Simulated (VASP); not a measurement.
Na2Ta2AlSi:

```
Na Ta Al Si
1.0
     4.09504    0.00000    0.00000
     0.00000    4.09504    0.00000
     0.00000    0.00000    6.56126
Na Ta Al Si
2 2 1 1
Direct
  0.50000 0.00000 0.99462
  0.00000 0.50000 0.99462
  0.50000 0.50000 0.82875
  0.00000 0.00000 0.16438
  0.50000 0.50000 0.32032
  0.00000 0.00000 0.69730
```

The cell was generated, and may not be a known phase.

* Program: VASP 6.6.1
* Task: relaxation of cell and atoms
* Functional: PBE
* Potentials or basis: VASP PAW PBE potentials, release 64 (Na_pv, Ta_pv, Al, Si)
* Cutoff: 600 eV
* k mesh: 4 × 4 × 3
* Occupations: gaussian, width 0.2 eV
* Spin: no spin polarisation

At the start: pressure 18.1 GPa; volume 18.34 Å³/atom.

**Question.** Where does the relaxation end?

**Answer.** Over 31 steps the energy falls by 2371.8 meV/atom and the volume is 18.51 Å³/atom (+1.0 %); space group P4mm (No. 99, to 0.1 Å) before and after.

The path:
```
step  energy change (eV)  largest force (eV/Å)  pressure (GPa)  volume (Å³)
   1              0.0000                7.2139           18.11       110.03
   2             -4.1089                3.0676           -6.02       145.99
   3             -4.1947                2.7738           -8.03       156.87
   4             -6.1621                3.1828           -5.96       140.04
   5             -6.4812                5.1041            1.15       127.44
   6             -6.5994                2.8534           -2.71       132.52
   7             -6.6133                3.3477           -1.85       131.17
   8             -8.2403                1.8434            2.56       118.07
   9             -8.6803                5.2027            9.15       109.69
  10             -9.1867                5.2839            9.87       107.75
  11            -10.2321                6.5253           14.77       101.58
  12             -8.6963               12.9744           43.64        87.94
  13            -10.3039                8.3857           20.11        97.94
  14            -11.8259                4.0258           13.19        99.75
  15            -12.8252                4.0868            7.15       101.89
  16            -12.6989                3.5541            2.91       104.80
  17            -12.9849                3.9123            3.79       103.74
  18            -13.0107                3.9924            4.33       103.35
  19            -13.2389                3.5835            2.86       104.71
  20            -13.7478                2.4521           -0.84       108.89
  21            -14.0801                0.9425           -5.29       117.55
  22            -14.2014                0.4739           -1.31       113.47
  23            -14.2025                0.5552           -0.87       113.08
  24            -14.2195                0.3010           -0.48       112.25
  25            -14.2253                0.0931           -0.02       111.39
  26            -14.2271                0.1050            0.04       111.28
  27            -14.2283                0.2160            0.23       110.99
  28            -14.2284                0.1908            0.21       111.06
  29            -14.2297                0.1231           -0.03       111.21
  30            -14.2301                0.0909           -0.31       111.39
  31            -14.2310                0.0435           -0.11       111.08
```

Final structure:
```cif
data_structure
_symmetry_space_group_name_H-M 'P 1'
_symmetry_Int_Tables_number 1
_cell_length_a 3.6461
_cell_length_b 3.6461
_cell_length_c 8.3553
_cell_angle_alpha 90.000
_cell_angle_beta 90.000
_cell_angle_gamma 90.000
_cell_volume 111.08
loop_
_atom_site_label
_atom_site_type_symbol
_atom_site_fract_x
_atom_site_fract_y
_atom_site_fract_z
_atom_site_occupancy
Na1 Na 0.50000 0.00000 0.99074 1
Na2 Na 0.00000 0.50000 0.99074 1
Ta1 Ta 0.50000 0.50000 0.60742 1
Ta2 Ta 0.00000 0.00000 0.40981 1
Al1 Al 0.50000 0.50000 0.28552 1
Si1 Si 0.00000 0.00000 0.71576 1
```

Caveat: the k points lie up to 0.43 Å⁻¹ apart in the final cell, too coarse for converged energies and pressures of a metal; a cell axis changed by over 15 % at a fixed basis, so the end point is rough; the relaxation stopped at a loose force limit of 0.08 eV/Å, so its end isn't a converged minimum.

Time and hardware: the PBE cell relaxation behind this (6 atoms in its input) took 9.1 min on one MPI rank of Intel Xeon 6975P-C (Granite Rapids). Launch command: `mpirun -np 1 vasp_std > vasp.out`. The host was shared with other jobs.
